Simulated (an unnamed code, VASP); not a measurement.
## One calculation of Al5As, two programs

File INCAR:

```
PREC = Accurate
ENCUT = 600
EDIFF = 1E-7
ISMEAR = 0
SIGMA = 0.1
LREAL = F
LASPH = T
NELM = 80
ALGO = Fast
ISIF = 3
LWAVE = F
LCHARG = F
GGA = PE
IBRION = 2
NSW = 100
EDIFFG = -0.01
```

Contents of KPOINTS:

```
Automatic mesh
0
Gamma
  12 12 6
```

POSCAR

```
Al5As
1.0
    5.4143701876      0.0000000000      0.0000000000
   -2.7071850938      4.6889821279      0.0000000000
    0.0000000000      0.0000000000      7.7981920098
Al As
5 1
Direct
    0.0000000000      0.0000000000      0.1793374794
    0.0000000000      0.0000000000      0.8206625206
    0.5000000000      0.0000000000      0.5000000000
    0.0000000000      0.5000000000      0.5000000000
    0.5000000000      0.5000000000      0.5000000000
    0.0000000000      0.0000000000      0.5000000000
```

Input for the unnamed code:

```yaml
crystal:
  lattice:
    - [5.4143701876, 0.0, 0.0]
    - [-2.7071850938, 4.6889821279, 0.0]
    - [0.0, 0.0, 7.7981920098]
  atoms:
    - { symbol: Al, position: [0.0, 0.0, 0.1793374794] }
    - { symbol: Al, position: [0.0, 0.0, 0.8206625206] }
    - { symbol: Al, position: [0.5, 0.0, 0.5] }
    - { symbol: Al, position: [0.0, 0.5, 0.5] }
    - { symbol: Al, position: [0.5, 0.5, 0.5] }
    - { symbol: As, position: [0.0, 0.0, 0.5] }
basis:
  ecutwfc: 420
kpoints:
  mp_grid: { grid: [12, 12, 6] }
hamiltonian:
  xc: pbe
scf:
  occupations: { method: gaussian, width: 0.1 }
output:
  forces: true
  stress: true
  eigenvalues: true
  write_density: true
  write_potential: true
  elf: true
  volumetric_format: npy
relax:
  adjacent_minimum: "off"
  f_tol: 0.01
  max_steps: 80
  cell: { stress_tol: 0.05 }
```

Alike in both runs: task relaxation of cell and atoms; functional PBE; k mesh 12 × 12 × 6; occupations gaussian, width 0.1 eV; no spin polarisation.

```csv
,VASP,unnamed code
version,VASP 6.6.1,unnamed code
potentials or method,"VASP PAW PBE potentials, release 64 (Al, As)","scalar-relativistic, plane waves, PAW"
plane-wave cutoff (eV),600,420
valence electrons in the cell,20,30
```

|  | VASP | unnamed code | unnamed code less VASP |
| --- | --- | --- | --- |
| gap on the k mesh at the Fermi level, each at its own relaxed structure (eV) | none | none | - |
| relaxed volume (Å³/atom) | 33.90 | 33.88 | -0.020 |
| relaxed length of the cell vector where the two differ most in proportion (Å) | 5.429 | 5.428 | -0.0011 |

A gap of «none» marks a metal or a gap that the smearing closes. VASP's potentials hold 20 valence electrons a cell and the unnamed code's 30, so a difference there can come from the potentials and not from the codes.

Cost of the runs:

|  | unnamed code | VASP |
| --- | --- | --- |
| wall time | 146 s | not given |
| run on | 1 thread | 1 core |
| processor | Arm Neoverse V1 | AMD EPYC 7R43 (Zen 3) |
| launch command | `dft run input.yaml --threads 1 --pin off --max-ram 2560MiB --backend cpu --events-out ev --progress --plain --runs-dir out` | `mpirun -np 1 vasp_std > vasp.out` |

Each run was timed once on a shared host, so it is rough. The unnamed code's time covers its whole relaxation, of 7 steps. The unnamed code was a development build. These times show the scale of the cost.
